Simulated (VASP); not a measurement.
Input of a VASP 6.6.1 run:

The input INCAR:

```
SYSTEM = Al6W
PREC = Accurate
ENCUT = 500
EDIFF = 1E-7
ISMEAR = 0
SIGMA = 0.2
LREAL = .False.
LASPH = .True.
NELM = 120
ALGO = Normal
ISIF = 3
LWAVE = .False.
LCHARG = .False.
GGA = PE
IBRION = 2
NSW = 36
EDIFFG = -0.08
GGA_COMPAT = .False.
NELMIN = 4
```

Contents of KPOINTS:

```
Automatic mesh
0
Gamma
  3 3 3
  0 0 0
```

File POSCAR:

```
Al6W
1.0
    3.4303012700      1.9804853600      3.3435231100
   -3.4303012700      1.9804853600      3.3435231100
    0.0000000000     -3.9609707200      3.3435231100
Al W
6 1
Direct
    0.1703536700      0.8296463300      0.5000000000
    0.5000000000      0.1703536700      0.8296463300
    0.8296463300      0.5000000000      0.1703536700
    0.8296463300      0.1703536700      0.5000000000
    0.5000000000      0.8296463300      0.1703536700
    0.1703536700      0.5000000000      0.8296463300
    0.0000000000      0.0000000000      0.0000000000
```

Potentials or basis: VASP PAW PBE potentials, release 64 (Al, W_sv).

The run is started by

```sh
$ cat potpaw_PBE.64/Al/POTCAR potpaw_PBE.64/W_sv/POTCAR > POTCAR
$ mpirun -np 1 vasp_std > vasp.out
```

(1) Predict the relaxed cell.

(2) What does it give for the relaxed volume?

(3) What does it give for the space group after relaxing (to 0.1 Å)?

Answers

(1) a = 5.155 Å, b = 5.155 Å, c = 5.155 Å, α = 93.18°, β = 93.18°, γ = 93.18°.

(2) 19.47 Å³/atom.

(3) R-3m (No. 166).

Caveat: the k points lie up to 0.41 Å⁻¹ apart in the final cell.

The PBE cell relaxation behind this (7 atoms in its input) took 3.1 min of wall time on one MPI rank of Intel Xeon 8481C. The host was shared with other jobs, which can slow a run.
